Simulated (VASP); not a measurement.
# MgCd2Se (P-6m2) in VASP: single point with PBE

Aim: the single point of MgCd2Se with PBE.

Everything below comes from runs of VASP 6.6.1. Logs are shortened: lines on timing, memory, paths and dates and some standing lists are left out, and cuts for length are marked.

### Step 1. The cell of the first run

It takes space group P-6m2 (No. 187, hexagonal). The conventional cell has a = 3.226 Å, b = 3.226 Å, c = 10.134 Å, α = 90.00°, β = 90.00°, γ = 120.00°. Mg (site symmetry -6m2) has 6 Cd at 2.99 Å and 6 Mg at 3.23 Å within 3.9 Å. Within 3.6 Å of Cd (site symmetry 3m) lie 1 Se at 2.72 Å and 3 Mg at 2.99 Å and 6 Cd at 3.23 Å. Se (site symmetry -6m2) has 2 Cd at 2.72 Å and 6 Se at 3.23 Å within 3.6 Å.

The cell was generated, and may not be a known phase.

### Step 2. Single point, PBE

The input, INCAR:

```
PREC = Accurate ; ENCUT = 600
EDIFF = 1E-6 ; ISMEAR = 0
SIGMA = 0.2 ; LREAL = False
LASPH = True ; NELM = 120
ALGO = Normal ; ISIF = 2
LWAVE = False ; LCHARG = False
GGA = PE ; NBANDS = 24
GGA_COMPAT = False
```

The input, KPOINTS:

```
regular mesh
0
Gamma
  7 7 2
```

The input, POSCAR:

```
MgCd2Se
1.0
    3.2255007722      0.0000000000      0.0000000000
   -1.6127503861      2.7933656087      0.0000000000
    0.0000000000      0.0000000000     10.1336245086
Mg Cd Se
1 2 1
Direct
    0.0000000000      0.0000000000      0.5000000000
    0.6666666667      0.3333333333      0.2688132235
    0.6666666667      0.3333333333      0.7311867765
    0.6666666667      0.3333333333      0.0000000000
```

Potentials or basis: VASP PAW PBE potentials, release 64 (Mg, Cd, Se).

Command:

```
$ cat potpaw_PBE.64/Mg/POTCAR potpaw_PBE.64/Cd/POTCAR potpaw_PBE.64/Se/POTCAR > POTCAR
$ mpirun -np 1 vasp_std > vasp.out
```

OUTCAR:

```text
PREC = Accurate
   ENCUT = 600
   EDIFF = 1E-6
   ISMEAR = 0
   LREAL = False
   LASPH = True
   NELM = 120
   ISIF = 2
   GGA = PE

 ion  position               nearest neighbor table
   1  0.000  0.000  0.500-   2 2.99   3 2.99   2 2.99   3 2.99   2 2.99   3 2.99
   2  0.667  0.333  0.269-   4 2.72   1 2.99   1 2.99   1 2.99
   3  0.667  0.333  0.731-   4 2.72   1 2.99   1 2.99   1 2.99
   4  0.667  0.333  0.000-   2 2.72   3 2.72

  LATTYP: Found a hexagonal cell.
 ALAT       =     3.2255007722
 C/A-ratio  =     3.1417213091

  Lattice vectors:

 A1 = (   3.2255007722,   0.0000000000,   0.0000000000)
 A2 = (  -1.6127503861,   2.7933656087,   0.0000000000)
 A3 = (   0.0000000000,   0.0000000000,  10.1336245086)

Analysis of symmetry for initial positions (statically):
=====================================================================
 Subroutine PRICEL returns:
 Original cell was already a primitive cell.

 Routine SETGRP: Setting up the symmetry group for a
 hexagonal supercell.

 Subroutine GETGRP returns: Found 12 space group operations
 (whereof 12 operations were pure point group operations)
 out of a pool of 24 trial point group operations.

The static configuration has the point symmetry D_3h.

Analysis of symmetry for dynamics (positions and initial velocities):
=====================================================================
 Subroutine PRICEL returns:
 Original cell was already a primitive cell.

 Routine SETGRP: Setting up the symmetry group for a
 hexagonal supercell.

 Subroutine GETGRP returns: Found 12 space group operations
 (whereof 12 operations were pure point group operations)
 out of a pool of 24 trial point group operations.

The dynamic configuration has the point symmetry D_3h.

 Subroutine INISYM returns: Found 12 space group operations
 (whereof 12 operations are pure point group operations),
 and found     1 'primitive' translations

----------------------------------------------------------------------------------------

                                     Primitive cell

  volume of cell :      91.3040

  direct lattice vectors                    reciprocal lattice vectors
     3.225500772  0.000000000  0.000000000     0.310029379  0.178995545  0.000000000
    -1.612750386  2.793365609  0.000000000     0.000000000  0.357991090  0.000000000
     0.000000000  0.000000000 10.133624509     0.000000000  0.000000000  0.098681375

  length of vectors
     3.225500772  3.225500772 10.133624509     0.357991090  0.357991090  0.098681375

  position of ions in fractional coordinates (direct lattice)
     0.000000000  0.000000000  0.500000000
     0.666666667  0.333333333  0.268813223
     0.666666667  0.333333333  0.731186777
     0.666666667  0.333333333  0.000000000

  ion indices of the primitive-cell ions
   primitive index   ion index
                 1           1
                 2           2
                 3           3
                 4           4

----------------------------------------------------------------------------------------

 KPOINTS: regular mesh

Automatic generation of k-mesh.
 Grid dimensions read from file:
 generate k-points for:    7    7    2

 Generating k-lattice:

  Cartesian coordinates                     Fractional coordinates (reciprocal lattice)
     0.044289911  0.025570792  0.000000000     0.142857143  0.000000000  0.000000000
     0.000000000  0.051141584  0.000000000     0.000000000  0.142857143  0.000000000
     0.000000000  0.000000000  0.049340687     0.000000000  0.000000000  0.500000000

  Length of vectors
     0.051141584  0.051141584  0.049340687

  Shift w.r.t. Gamma in fractional coordinates (k-lattice)
     0.000000000  0.000000000  0.000000000

 Subroutine IBZKPT returns following result:
 ===========================================

 Found     16 irreducible k-points:

 Following reciprocal coordinates:
            Coordinates               Weight
  0.000000  0.000000  0.000000      1.000000
  0.142857 -0.000000  0.000000      6.000000
  0.285714  0.000000  0.000000      6.000000
  0.428571  0.000000  0.000000      6.000000
  0.142857  0.142857  0.000000      6.000000
  0.285714  0.142857  0.000000     12.000000
[... 8 lines left out ...]
  0.428571  0.142857  0.500000      6.000000
  0.285714  0.285714  0.500000      6.000000
   k-points           NKPTS =     16   k-points in BZ     NKDIM =     16   number of bands    NBANDS=     24
   number of dos      NEDOS =    301   number of ions     NIONS =      4
   total plane-waves  NPLWV =  65856
   dimension x,y,z NGX =    28 NGY =   28 NGZ =   84
   dimension x,y,z NGXF=    56 NGYF=   56 NGZF=  168
   ions per type =               1   2   1
   NGX,Y,Z   is equivalent  to a cutoff of  14.43, 14.43, 13.78 a.u.
   NGXF,Y,Z  is equivalent  to a cutoff of  28.86, 28.86, 27.56 a.u.
 SYSTEM =  unknown system
   PREC   = accura    normal or accurate (medium, high low for compatibility)
   ISTART =      0    job   : 0-new  1-cont  2-samecut
   ICHARG =      2    charge: 1-file 2-atom 10-const
   ISPIN  =      1    spin polarized calculation?
   LNONCOLLINEAR =      F non collinear calculations
   LSORBIT =      F    spin-orbit coupling
   LASPH  =      T    aspherical Exc in radial PAW
   ENCUT  =  600.0 eV  44.10 Ry    6.64 a.u.   6.44  6.44 20.24*2*pi/ulx,y,z
   NELM   =    120;   NELMIN=  2; NELMDL= -5     # of ELM steps
   EDIFF  = 0.1E-05   stopping-criterion for ELM
   LREAL  =      F    real-space projection
   EDIFFG = 0.1E-04   stopping-criterion for IOM
   NSW    =      0    number of steps for IOM
   IBRION =     -1    ionic relax: 0-MD 1-quasi-New 2-CG
   NFREE  =      0    steps in history (QN), initial steepest desc. (CG)
   ISIF   =      2    stress and relaxation
   ISYM   =      2    0-nonsym 1-usesym 2-fastsym
   POTIM  = 0.5000    time-step for ionic-motion
   TEBEG  =    0.0;   TEEND  =   0.0 temperature during run
   PSTRESS=    0.0 pullay stress
   NELECT =      32.0000    total number of electrons
   NUPDOWN=      -1.0000    fix difference up-down
   EMIN   =  10.00;   EMAX   =-10.00  energy-range for DOS
   EFERMI =   0.00;   METHOD = LEGACY
   ISMEAR =     0;   SIGMA  =   0.20  broadening in eV -4-tet -1-fermi 0-gaus
   EFERMI_NEDOS =   21; number of points for ismear=-14 and -15
   IALGO  =     38    algorithm
   IMIX   =      4    mixing-type and parameters
     AMIX     =   0.40;   BMIX     =  1.00
     AMIX_MAG =   1.60;   BMIX_MAG =  1.00
  volume/ion in A,a.u.               =      22.83       154.04
  Fermi-wavevector in a.u.,A,eV,Ry     =   1.154237  2.181191 18.126532  1.332263
  Thomas-Fermi vector in A             =   2.290875
   LORBIT       =      0    0 simple, 1 ext, 2 COOP (PROOUT), +10 PAW based schemes
   GGA     = PE    functional components
   LHFCALC =     F    Hartree Fock is set to
   AEXX    =    0.0000 exact exchange contribution
   IVDW    =     0    specifies the selected vdW correction
   LEPSILON=     F    determine dielectric tensor
   LRPA    =     F    only Hartree local field effects (RPA)
 non-spin polarized calculation
 Gauss-broadening in eV      SIGMA  =   0.20
  energy-cutoff  :      600.00
  volume of cell :       91.30
 maximum number of plane-waves:      3073
 NGX is ok and might be reduce to    28
   NGX = 13   NGY = 13   NGZ = 41

 number of electron      31.9999998 magnetization

 Free energy of the ion-electron system (eV)
  ---------------------------------------------------
  ext. energy  EPLUGINS =         0.00000000
  ---------------------------------------------------
  free energy    TOTEN  =        -6.44722945 eV

  energy without entropy =       -6.40174620  energy(sigma->0) =       -6.42448783

 E-fermi :   3.0529     XC(G=0):  -9.9490

 val. band max:        3.0457834290   @ k =   0.2857   0.2857   0.5000
 cond. band min:       3.0695825876   @ k =   0.1429  -0.0000   0.0000
 fundamental gap:      0.0237991586
 Fermi energy:         3.0528733123

 k-point     1 :       0.0000    0.0000    0.0000
  band No.  band energies     occupation
      1     -11.1280      2.00000
      2      -6.3185      2.00000
      3      -6.2277      2.00000
      4      -5.9566      2.00000
      5      -5.9566      2.00000
      6      -5.9563      2.00000
[... 16 lines left out ...]
     23      14.6247      0.00000
     24      14.6247      0.00000

 k-point     2 :       0.1429   -0.0000    0.0000
  band No.  band energies     occupation
      1     -10.8783      2.00000
      2      -6.2434      2.00000
      3      -6.1442      2.00000
      4      -5.9946      2.00000
      5      -5.9812      2.00000
      6      -5.8460      2.00000
[... 16 lines left out ...]
     23      12.2705      0.00000
     24      13.3104      0.00000

 k-point     3 :       0.2857    0.0000    0.0000
  band No.  band energies     occupation
      1     -10.2223      2.00000
      2      -6.2415      2.00000
      3      -6.2191      2.00000
      4      -6.0034      2.00000
      5      -5.9715      2.00000
      6      -5.9195      2.00000
[... 16 lines left out ...]
     23      10.7424      0.00000
     24      11.1010      0.00000

 k-point     4 :       0.4286    0.0000    0.0000
  band No.  band energies     occupation
      1      -9.5438      2.00000
      2      -6.3405      2.00000
      3      -6.3361      2.00000
      4      -6.1571      2.00000
      5      -6.0883      2.00000
      6      -5.8474      2.00000
[... 16 lines left out ...]
     23       9.9813      0.00000
     24      10.1643      0.00000

 k-point     5 :       0.1429    0.1429    0.0000
  band No.  band energies     occupation
      1     -10.4221      2.00000
      2      -6.1352      2.00000
      3      -6.0539      2.00000
      4      -6.0497      2.00000
      5      -6.0180      2.00000
      6      -5.9061      2.00000
[... 235 lines left out ...]
 k-point    14 :       0.2857    0.1429    0.5000
  band No.  band energies     occupation
      1      -9.7232      2.00000
      2      -6.1857      2.00000
      3      -6.1607      2.00000
      4      -6.0593      2.00000
      5      -6.0308      2.00000
      6      -5.9686      2.00000
[... 16 lines left out ...]
     23       8.9934      0.00000
     24      10.5197      0.00000

 k-point    15 :       0.4286    0.1429    0.5000
  band No.  band energies     occupation
      1      -9.3386      2.00000
      2      -6.2351      2.00000
      3      -6.2165      2.00000
      4      -6.1127      2.00000
      5      -6.1029      2.00000
      6      -5.8913      2.00000
[... 16 lines left out ...]
     23       8.5205      0.00000
     24      10.2392      0.00000

 k-point    16 :       0.2857    0.2857    0.5000
  band No.  band energies     occupation
      1      -9.2588      2.00000
      2      -6.0504      2.00000
      3      -6.0361      2.00000
      4      -5.9642      2.00000
      5      -5.9574      2.00000
      6      -5.9525      2.00000
[... 16 lines left out ...]
     23       8.0862      0.00000
     24       8.5806      0.00000

------------------------ aborting loop because EDIFF is reached ----------------------------------------

  FORCE on cell =-STRESS in cart. coord.  units (eV):
  Direction    XX          YY          ZZ          XY          YZ          ZX
  --------------------------------------------------------------------------------------
  -------------------------------------------------------------------------------------
  Total        0.0961661      0.0961661      0.1807543      0.0000000      0.0000000      0.0000000
  in kB        1.6874960      1.6874960      3.1718275      0.0000000      0.0000000      0.0000000
  external PRESSURE =       2.1822732 kB  Pullay stress =       0.0000000 kB

 VOLUME and BASIS-vectors are now :
 -----------------------------------------------------------------------------
  energy-cutoff  :      600.00
  volume of cell :       91.30
      direct lattice vectors                 reciprocal lattice vectors
     3.225500772  0.000000000  0.000000000     0.310029379  0.178995545  0.000000000
    -1.612750386  2.793365609  0.000000000     0.000000000  0.357991090  0.000000000
     0.000000000  0.000000000 10.133624509     0.000000000  0.000000000  0.098681375

 POSITION                                       TOTAL-FORCE (eV/Angst)
 -----------------------------------------------------------------------------------
      0.00000      0.00000      5.06681        -0.000000      0.000000      0.000000
      1.61275      0.93112      2.72405        -0.000000     -0.000000      0.010204
      1.61275      0.93112      7.40957        -0.000000     -0.000000     -0.010204
      1.61275      0.93112      0.00000         0.000000      0.000000      0.000000
 -----------------------------------------------------------------------------------
    total drift:                               -0.000000      0.000000      0.000000

  FREE ENERGIE OF THE ION-ELECTRON SYSTEM (eV)
  ---------------------------------------------------
  free  energy   TOTEN  =        -6.4472294538 eV

  energy  without entropy=       -6.4017462044  energy(sigma->0) =       -6.42448783
```

Wall time 48 s (1 thread of Intel Xeon (Emerald Rapids), shared host); peak memory 0.26 GiB.

Results:

```yaml
Free_energy: -6.4472 eV
Pressure: 0.2 GPa
Largest_force: 0.010 eV/Å
Band_gap_on_the_k_mesh: zero (bands 16 and 17 overlap by 2.46 eV)
```

Forces on the atoms (eV/Å):
```
Mg   0.000  0.000  0.000
Cd   0.000  0.000  0.010
Cd   0.000  0.000 -0.010
Se   0.000  0.000  0.000
```

Stress tensor (GPa, compression positive):
```
0.17 0.00 0.00
0.00 0.17 0.00
0.00 0.00 0.32
```

Levels at points of the mesh, in eV from the Fermi level:
```
           k point  band 12  band 13  band 14  band 15  band 16  band 17  band 18  band 19  band 20  band 21
(0.00, 0.00, 0.00)    -7.62    -7.19    -3.57    -2.49     1.61     1.61     3.55     4.80     8.52    10.63
(0.00, 0.00, 0.50)    -7.97    -6.09    -5.34     0.27     0.40     1.61     1.61     7.01     8.45    10.46
```

The gap in the log of VASP goes by the Fermi energy; the results here count the filled bands.